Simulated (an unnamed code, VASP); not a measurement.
# Two plane-wave programs on Ca8CO

File INCAR:

```
PREC = Accurate
ENCUT = 520
EDIFF = 1E-7
ISMEAR = 0
SIGMA = 0.1
LREAL = F
LASPH = T
NELM = 60
ALGO = Normal
ISIF = 2
LWAVE = F
LCHARG = F
LDIPOL = T
IDIPOL = 3
DIPOL = 0.5 0.5 0.278
GGA = PE
NBANDS = 56
```

File KPOINTS:

```
Automatic mesh
0
Gamma
  4 4 1
```

Contents of POSCAR:

```
Ca8CO
1.0
    7.8132359319      0.0000000000      0.0000000000
    0.0000000000      7.8132359319      0.0000000000
    0.0000000000      0.0000000000     20.6093934330
Ca C O
8 1 1
Direct
    0.2500000000      0.2500000000      0.1940862555
    0.2500000000      0.7500000000      0.1940862555
    0.7500000000      0.2500000000      0.1940862555
    0.7500000000      0.7500000000      0.1940862555
    0.0000000000      0.0000000000      0.3206981057
    0.0000000000      0.5000000000      0.3206981057
    0.5000000000      0.0000000000      0.3206981057
    0.5000000000      0.5000000000      0.3206981057
    0.1293713631      0.7500000000      0.3595153568
    0.3706286369      0.7500000000      0.3595153568
```

Input for the unnamed code:

```yaml
crystal:
  lattice:
    - [7.8132359319, 0.0, 0.0]
    - [0.0, 7.8132359319, 0.0]
    - [0.0, 0.0, 20.609393433]
  atoms:
    - { symbol: Ca, position: [0.25, 0.25, 0.1940862555] }
    - { symbol: Ca, position: [0.25, 0.75, 0.1940862555] }
    - { symbol: Ca, position: [0.75, 0.25, 0.1940862555] }
    - { symbol: Ca, position: [0.75, 0.75, 0.1940862555] }
    - { symbol: Ca, position: [0.0, 0.0, 0.3206981057] }
    - { symbol: Ca, position: [0.0, 0.5, 0.3206981057] }
    - { symbol: Ca, position: [0.5, 0.0, 0.3206981057] }
    - { symbol: Ca, position: [0.5, 0.5, 0.3206981057] }
    - { symbol: C, position: [0.1293713631, 0.75, 0.3595153568] }
    - { symbol: O, position: [0.3706286369, 0.75, 0.3595153568] }
basis:
  ecutwfc: 420
kpoints:
  mp_grid: { grid: [4, 4, 1] }
hamiltonian:
  xc: pbe
scf:
  occupations: { method: gaussian, width: 0.1 }
output:
  forces: true
  eigenvalues: true
efield:
  axis: 3
  dipole_correction: true
  ramp_width: 0.04
```

Alike in both runs: task single point; functional PBE; k mesh 4 × 4 × 1; occupations gaussian, width 0.1 eV; no spin polarisation.

|  | VASP | unnamed code |
| --- | --- | --- |
| version | VASP 6.6.1 | unnamed code |
| potentials or method | VASP PAW PBE potentials, release 64 (Ca_sv, C, O) | scalar-relativistic, plane waves, PAW |
| plane-wave cutoff (eV) | 520 | 420 |
| valence electrons in the cell | 90 | 90 |

```csv
,VASP,unnamed code,unnamed code less VASP
gap on the k mesh at the Fermi level (eV),none,none,-
rms of the force components (eV/Å),0.767,0.770,+0.0028
```

Atom by atom the forces differ by 0.012 eV/Å (rms over components). A gap of «none» marks a metal or a gap that the smearing closes. With one functional, cell and mesh, what is left measures potentials, basis and numerics.

Time and hardware:

- unnamed code: 23 s of wall time on 4 threads of an Intel Xeon Platinum 8375C (Ice Lake), started by `dft run input.yaml --threads 4 --pin off --max-ram 12288MiB --backend cpu --events-out ev --progress --plain --runs-dir out`.

Each time is that of a single run on a host shared with other jobs, which can slow it. A time includes anything else that the run computed. The unnamed code was a development build. These times show the scale of the cost.
